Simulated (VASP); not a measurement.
# CoCN: single point with r2SCAN

CoCN:

```
Co N C
1.0
     1.42949    0.82531    3.67778
    -1.42949    0.82531    3.67778
     0.00000   -1.65063    3.67778
Co N C
1 1 1
Direct
  0.00250 0.00250 0.00250
  0.56183 0.56183 0.56183
  0.44488 0.44488 0.44488
```

```yaml
Program: VASP 6.6.1
Task: single point
Functional: r2SCAN
Potentials_or_basis: VASP PAW PBE potentials, release 64 (Co, N, C)
Cutoff: 660 eV
k_mesh: 11 × 11 × 11
Occupations: fermi-dirac, width 0.05 eV
Spin: collinear spin, ferromagnetic start
Starting_moments: "[2.0, 0.0, 0.0] μB"
Dipole_correction: no
Further_INCAR_settings: ALGO = Normal; EDIFF = 1e-06; NBANDS = 20
```

| Item | Value |
| --- | --- |
| Pressure | -20.0 GPa |
| Largest force | 1.434 eV/Å |
| Band gap on the k mesh | zero (filled and empty bands overlap) |
| Net moment | 0.00 μB per cell |
| Valence electrons inside the program's atomic spheres | Co 8.36; N 3.82; C 2.44 |

Forces on the atoms (eV/Å):
```
Co   0.000  0.000 -0.096
N    0.000  0.000 -1.338
C    0.000  0.000  1.434
```

Stress tensor (GPa, compression positive):
```
-13.25   0.00   0.00
  0.00 -13.25   0.00
  0.00   0.00 -33.46
```

Levels at points of the mesh, in eV from the Fermi level:
Spin up:
```csv
k point,band 7,band 8,band 9,band 10,band 11,band 12
"(0.00, 0.00, 0.00)",-2.16,-1.56,-1.37,-1.37,6.49,6.49
```
Spin down:
```
           k point  band 5  band 6  band 7  band 8  band 9  band 10  band 11  band 12  band 13  band 14
(0.00, 0.00, 0.00)   -3.26   -2.16   -2.16   -1.56   -1.37    -1.37     6.49     6.49    10.41    11.31
```

Wall time 40 min on 1 thread of Oxide Virtual Turin-like Processor, with other jobs on the host, peak memory 0.35 GiB.

Caveat: the stress differs along the axes, from -33 to -13 GPa; the moments typed at the start vanished in this run; the PAW data sets were made with another functional, which shifts forces and pressure a little. With open d or f shells a metallic result of r2SCAN can be an artefact of self-interaction; +U or a hybrid may open a gap.
